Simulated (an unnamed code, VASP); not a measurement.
## Nb: VASP beside the unnamed code

```
Nb
1.0
    -1.63607    1.63607    1.63607
     1.63607   -1.63607    1.63607
     1.63607    1.63607   -1.63607
Nb
1
Direct
  0.00000 0.00000 0.00000
```

Alike in both runs: functional PBEsol; k mesh 18 × 18 × 18; occupations gaussian, width 0.1 eV; no spin polarisation.

The unnamed code relaxed the structure, and its values are those at the end. VASP's run is a single point on that final structure, the one shown.

|  | VASP | unnamed code |
| --- | --- | --- |
| version | VASP 6.6.1 | unnamed code |
| potentials or method | VASP PAW PBE potentials, release 64 (Nb_sv) | scalar-relativistic, plane waves, PAW |
| plane-wave cutoff (eV) | 500 | 420 |
| valence electrons in the cell | 13 | 13 |

|  | VASP | unnamed code | unnamed code less VASP |
| --- | --- | --- | --- |
| gap on the k mesh at the Fermi level (eV) | none | none | - |
| pressure (GPa) | -0.3 | 0.0 | +0.36 |

VASP's potentials were made for PBE, not for PBEsol. A gap of «none» marks a metal or a gap that the smearing closes.

How long it took:

|  | VASP | unnamed code |
| --- | --- | --- |
| wall time | not given | 3.4 s |
| run on | 1 core | 4 threads |
| processor | Intel Xeon 8481C | Arm Neoverse V2 |
| launch command | `mpirun -np 1 vasp_std > vasp.out` | `dft run input.yaml --threads 4 --pin off --max-ram 10240MiB --backend cpu --events-out ev --progress --plain --runs-dir out` |

Each time is that of a single run on a shared host, so it is rough. The unnamed code's time covers its whole relaxation, of 5 steps. The unnamed code was a development build.
